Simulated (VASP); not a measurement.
# W2N3 (P6_3/mmc) in VASP: a series of runs

The runs below take W2N3 through single point, with PBE+D3(BJ).

Everything below comes from runs of VASP 6.6.1. Logs are shortened: lines on timing, memory, paths and dates and some standing lists are left out, and cuts for length are marked.

### Step 1. The cell of the first run

Symmetry: P6_3/mmc, No. 194, hexagonal system. Conventional cell: a = 3.126 Å, b = 3.126 Å, c = 15.305 Å, α = 90.00°, β = 90.00°, γ = 120.00°. W (site symmetry 3m) has 6 N at 2.12 to 2.32 Å within 2.8 Å. N (site symmetry 3m) has 3 W at 2.12 Å and 1 N at 2.57 Å within 2.8 Å. N (site symmetry -6m2) has 6 W at 2.32 Å and 8 N at 2.57 to 3.13 Å within 3.2 Å.

### Step 2. Single point, PBE+D3(BJ) (strain +0.080 along x and y, +0.000 along z)

INCAR

```
PREC = Accurate
ENCUT = 520
EDIFF = 1E-7
ISMEAR = 0
SIGMA = 0.15
LREAL = F
LASPH = T
NELM = 100
ALGO = Normal
ISIF = 2
LWAVE = F
LCHARG = F
GGA = PE
IVDW = 12
NBANDS = 54
```

KPOINTS

```
Automatic mesh
0
Gamma
  18 18 4
```

POSCAR

```
W2N3
1.0
    3.1262719401      0.0000000000      0.0000000000
   -1.5631359700      2.7074309192      0.0000000000
    0.0000000000      0.0000000000     15.3045659878
W N
4 6
Direct
    0.6666666667      0.3333333333      0.1546446963
    0.3333333333      0.6666666667      0.8453553037
    0.3333333333      0.6666666667      0.6546446963
    0.6666666667      0.3333333333      0.3453553037
    0.6666666667      0.3333333333      0.9182231591
    0.3333333333      0.6666666667      0.0817768409
    0.3333333333      0.6666666667      0.4182231591
    0.6666666667      0.3333333333      0.5817768409
    0.6666666667      0.3333333333      0.7500000000
    0.3333333333      0.6666666667      0.2500000000
```

Potentials or basis: VASP PAW PBE potentials, release 64 (W_sv, N).

Launch:

```console
cat potpaw_PBE.64/W_sv/POTCAR potpaw_PBE.64/N/POTCAR > POTCAR
mpirun -np 1 vasp_std > vasp.out
```

OUTCAR:

```text
PREC = Accurate
   ENCUT = 520
   EDIFF = 1E-7
   ISMEAR = 0
   LREAL = F
   LASPH = T
   NELM = 100
   ISIF = 2
   GGA = PE
   IVDW = 12
 IVDW          = 12

 ion  position               nearest neighbor table
   1  0.667  0.333  0.155-   6 2.12   6 2.12   6 2.12  10 2.32  10 2.32  10 2.32   4 2.92
   2  0.333  0.667  0.845-   5 2.12   5 2.12   5 2.12   9 2.32   9 2.32   9 2.32   3 2.92
   3  0.333  0.667  0.655-   8 2.12   8 2.12   8 2.12   9 2.32   9 2.32   9 2.32   2 2.92
   4  0.667  0.333  0.345-   7 2.12   7 2.12   7 2.12  10 2.32  10 2.32  10 2.32   1 2.92
   5  0.667  0.333  0.918-   2 2.12   2 2.12   2 2.12
   6  0.333  0.667  0.082-   1 2.12   1 2.12   1 2.12
   7  0.333  0.667  0.418-   4 2.12   4 2.12   4 2.12
   8  0.667  0.333  0.582-   3 2.12   3 2.12   3 2.12
   9  0.667  0.333  0.750-   2 2.32   3 2.32   2 2.32   3 2.32   2 2.32   3 2.32
  10  0.333  0.667  0.250-   1 2.32   4 2.32   1 2.32   4 2.32   1 2.32   4 2.32

  LATTYP: Found a hexagonal cell.
 ALAT       =     3.1262719401
 C/A-ratio  =     4.8954685584

  Lattice vectors:

 A1 = (   3.1262719401,   0.0000000000,   0.0000000000)
 A2 = (  -1.5631359700,   2.7074309192,   0.0000000000)
 A3 = (   0.0000000000,   0.0000000000,  15.3045659878)

Analysis of symmetry for initial positions (statically):
=====================================================================
 Subroutine PRICEL returns:
 Original cell was already a primitive cell.

 Routine SETGRP: Setting up the symmetry group for a
 hexagonal supercell.

 Subroutine GETGRP returns: Found 24 space group operations
 (whereof 12 operations were pure point group operations)
 out of a pool of 24 trial point group operations.

The static configuration has the point symmetry D_3d.
 The point group associated with its full space group is D_6h.

Analysis of symmetry for dynamics (positions and initial velocities):
=====================================================================
 Subroutine PRICEL returns:
 Original cell was already a primitive cell.

 Routine SETGRP: Setting up the symmetry group for a
 hexagonal supercell.

 Subroutine GETGRP returns: Found 24 space group operations
 (whereof 12 operations were pure point group operations)
 out of a pool of 24 trial point group operations.

The dynamic configuration has the point symmetry D_3d.
 The point group associated with its full space group is D_6h.

 Subroutine INISYM returns: Found 24 space group operations
[... 122 lines left out ...]
   TEBEG  =    0.0;   TEEND  =   0.0 temperature during run
   PSTRESS=    0.0 pullay stress
   NELECT =      86.0000    total number of electrons
   NUPDOWN=      -1.0000    fix difference up-down
   EMIN   =  10.00;   EMAX   =-10.00  energy-range for DOS
   EFERMI =   0.00;   METHOD = LEGACY
   ISMEAR =     0;   SIGMA  =   0.15  broadening in eV -4-tet -1-fermi 0-gaus
   EFERMI_NEDOS =   21; number of points for ismear=-14 and -15
   IALGO  =     38    algorithm
   IMIX   =      4    mixing-type and parameters
     AMIX     =   0.40;   BMIX     =  1.00
     AMIX_MAG =   1.60;   BMIX_MAG =  1.00
  volume/ion in A,a.u.               =      12.95        87.42
  Fermi-wavevector in a.u.,A,eV,Ry     =   1.428146  2.698805 27.750455  2.039601
  Thomas-Fermi vector in A             =   2.548239
   LORBIT       =      0    0 simple, 1 ext, 2 COOP (PROOUT), +10 PAW based schemes
   GGA     = PE    functional components
   LHFCALC =     F    Hartree Fock is set to
   AEXX    =    0.0000 exact exchange contribution
   IVDW    =    12    specifies the selected vdW correction
   LEPSILON=     F    determine dielectric tensor
   LRPA    =     F    only Hartree local field effects (RPA)
 non-spin polarized calculation
 Gauss-broadening in eV      SIGMA  =   0.15
  energy-cutoff  :      520.00
  volume of cell :      129.54
 maximum number of plane-waves:      3512
 NGX is ok and might be reduce to    24

 number of electron      85.9999993 magnetization

 Free energy of the ion-electron system (eV)
  ---------------------------------------------------
  ext. energy  EPLUGINS =         0.00000000
  ---------------------------------------------------
  free energy    TOTEN  =      -100.34188231 eV

  energy without entropy =     -100.27766132  energy(sigma->0) =     -100.30977182

 E-fermi :   6.7232     XC(G=0): -11.6800

 val. band max:        6.7226612663   @ k =   0.2222   0.0556   0.2500
 cond. band min:       6.7307040661   @ k =   0.1111   0.1111   0.5000
 fundamental gap:      0.0080427998
 Fermi energy:         6.7232275660

 k-point     1 :       0.0000    0.0000    0.0000
  band No.  band energies     occupation
      1     -68.6220      2.00000
      2     -68.6220      2.00000
      3     -68.6086      2.00000
      4     -68.6086      2.00000
      5     -32.9215      2.00000
      6     -32.9209      2.00000
[... 1357 lines left out ...]
     53       9.9227      0.00000
     54      10.0826      0.00000

 [... further k-points ...]

------------------------ aborting loop because EDIFF is reached ----------------------------------------

 Edisp (eV)   -2.90146

 E8    (eV) :    -1.2489

  FORCE on cell =-STRESS in cart. coord.  units (eV):
  Direction    XX          YY          ZZ          XY          YZ          ZX
  --------------------------------------------------------------------------------------
  -------------------------------------------------------------------------------------
  Total     -36.35072   -36.35072   -11.77745    -0.00000     0.00000     0.00000
  in kB    -449.59188  -449.59188  -145.66556    -0.00000     0.00000     0.00000
  external pressure =     -348.28 kB  Pullay stress =        0.00 kB

 VOLUME and BASIS-vectors are now :
 -----------------------------------------------------------------------------
  energy-cutoff  :      520.00
  volume of cell :      129.54
      direct lattice vectors                 reciprocal lattice vectors
     3.126271940  0.000000000  0.000000000     0.319869806  0.184676919  0.000000000
    -1.563135970  2.707430919  0.000000000     0.000000000  0.369353838  0.000000000
     0.000000000  0.000000000 15.304565988     0.000000000  0.000000000  0.065339978

 POSITION                                       TOTAL-FORCE (eV/Angst)
 -----------------------------------------------------------------------------------
      1.56314      0.90248      2.36677        -0.000000      0.000000     -1.045826
     -0.00000      1.80495     12.93780        -0.000000     -0.000000      1.045826
     -0.00000      1.80495     10.01905         0.000000     -0.000000     -1.045826
      1.56314      0.90248      5.28551        -0.000000      0.000000      1.045826
      1.56314      0.90248     14.05301         0.000000      0.000000     -1.644176
     -0.00000      1.80495      1.25156        -0.000000     -0.000000      1.644176
     -0.00000      1.80495      6.40072         0.000000      0.000000     -1.644176
      1.56314      0.90248      8.90384         0.000000     -0.000000      1.644176
      1.56314      0.90248     11.47842         0.000000     -0.000000      0.000000
     -0.00000      1.80495      3.82614        -0.000000      0.000000      0.000000
 -----------------------------------------------------------------------------------
    total drift:                               -0.000000      0.000000     -0.000000

  FREE ENERGIE OF THE ION-ELECTRON SYSTEM (eV)
  ---------------------------------------------------
  free  energy   TOTEN  =      -103.2433470247 eV

  energy  without entropy=     -103.1791260284  energy(sigma->0) =     -103.21123653
```

stdout:

```text
POSCAR found type information on POSCAR W N
 POSCAR found :  2 types and      10 ions
 scaLAPACK will be used
 LDA part: xc-table for (Slater+PW92), standard interpolation
 POSCAR, INCAR and KPOINTS ok, starting setup
 FFT: planning ... GRIDC
 FFT: planning ... GRID_SOFT
 FFT: planning ... GRID
 WAVECAR not read
 entering main loop
```

It took 22 min on 1 thread of Intel Xeon Platinum 8259CL at 2.50GHz (Skylake/Cascade Lake), shared host; peak memory 0.64 GiB.

What came out:

| Property | Result |
| --- | --- |
| Free energy | -103.2433 eV |
| Pressure | -34.8 GPa |
| Largest force | 1.644 eV/Å |
| Band gap on the k mesh | zero (bands 43 and 44 overlap by 1.46 eV) |
| Dispersion energy per atom | -0.290 eV |

Forces on the atoms (eV/Å):
```
W    0.000  0.000 -1.046
W    0.000  0.000  1.046
W    0.000  0.000 -1.046
W    0.000  0.000  1.046
N    0.000  0.000 -1.644
N    0.000  0.000  1.644
N    0.000  0.000 -1.644
N    0.000  0.000  1.644
N    0.000  0.000  0.000
N    0.000  0.000  0.000
```

Caveat: the cell differs from its parent crystal (strain +0.080 along x and y, +0.000 along z); the stress differs along the axes, from -45 to -15 GPa; spin-orbit coupling is left out, which moves the levels of the heavy elements; forces of over 1 eV/Å act on the atoms, so gaps and moduli don't describe the material at rest.

### Step 3. Single point, PBE+D3(BJ) (strain +0.080 along x and y, +0.080 along z)

INCAR

```
PREC     = Accurate       # precision mode
ENCUT    = 520            # plane-wave cutoff, eV
EDIFF    = 1E-6           # SCF threshold, eV
ISMEAR   = 0              # smearing method
SIGMA    = 0.15           # smearing width, eV
LREAL    = False          # projectors in reciprocal space
LASPH    = True           # aspherical terms in the spheres
NELM     = 80             # most SCF steps
ALGO     = Normal         # electronic algorithm
ISIF     = 2              # what is computed and relaxed
LWAVE    = False          # write WAVECAR
LCHARG   = True           # write CHGCAR
GGA      = PE             # functional
IVDW     = 12             # dispersion correction
LELF     = True           # ELF
LVHAR    = True         
NBANDS   = 54             # bands
```

KPOINTS is that of step 2.

POSCAR, as its differences from that of step 2:

```diff
@@ -4,3 +4,3 @@
    -1.5631359700      2.7074309192      0.0000000000
-    0.0000000000      0.0000000000     15.3045659878
+    0.0000000000      0.0000000000     16.5289312668
 W N
```

Potentials or basis: VASP PAW PBE potentials, release 64 (W_sv, N).

Launch:

```console
cat potpaw_PBE.64/W_sv/POTCAR potpaw_PBE.64/N/POTCAR > POTCAR
mpirun -np 1 vasp_std > vasp.out
```

Run time: 18 min. Hardware: 1 thread of Intel Xeon Platinum 8259CL at 2.50GHz (Skylake/Cascade Lake), shared host; peak memory 0.68 GiB.

The run converged. Its results:

- Free energy: -101.4479 eV
- Pressure: -43.8 GPa
- Largest force: 3.305 eV/Å
- Band gap on the k mesh: zero (bands 43 and 44 overlap by 1.19 eV)
- Dispersion energy per atom: -0.268 eV

Forces on the atoms (eV/Å):
```
W    0.000  0.000 -0.662
W    0.000  0.000  0.662
W    0.000  0.000 -0.662
W    0.000  0.000  0.662
N    0.000  0.000 -3.305
N    0.000  0.000  3.305
N    0.000  0.000 -3.305
N    0.000  0.000  3.305
N    0.000  0.000  0.000
N    0.000  0.000  0.000
```

Stress tensor (GPa, compression positive):
```
-45.94   0.00   0.00
  0.00 -45.94   0.00
  0.00   0.00 -39.44
```

Levels at points of the mesh, in eV from the Fermi level:
```tsv
k point	band 40	band 41	band 42	band 43	band 44	band 45	band 46	band 47	band 48	band 49
(0.00, 0.00, 0.00)	-1.43	0.30	0.30	0.33	0.33	0.37	0.91	1.60	2.11	2.21
(0.50, 0.00, 0.00)	-1.96	-0.32	-0.18	0.11	0.45	2.11	2.11	2.16	2.17	2.20
(0.00, 0.00, 0.50)	-1.76	0.32	0.32	0.32	0.32	0.64	0.64	1.80	1.80	2.28
(0.50, 0.00, 0.50)	-2.01	-0.27	-0.27	0.30	0.30	2.11	2.11	2.18	2.18	2.22
```

Caveat: the cell differs from its parent crystal (strain +0.080 along x and y, +0.080 along z); the stress differs along the axes, from -46 to -39 GPa; spin-orbit coupling is left out, which moves the levels of the heavy elements; forces of over 1 eV/Å act on the atoms, so gaps and moduli don't describe the material at rest.
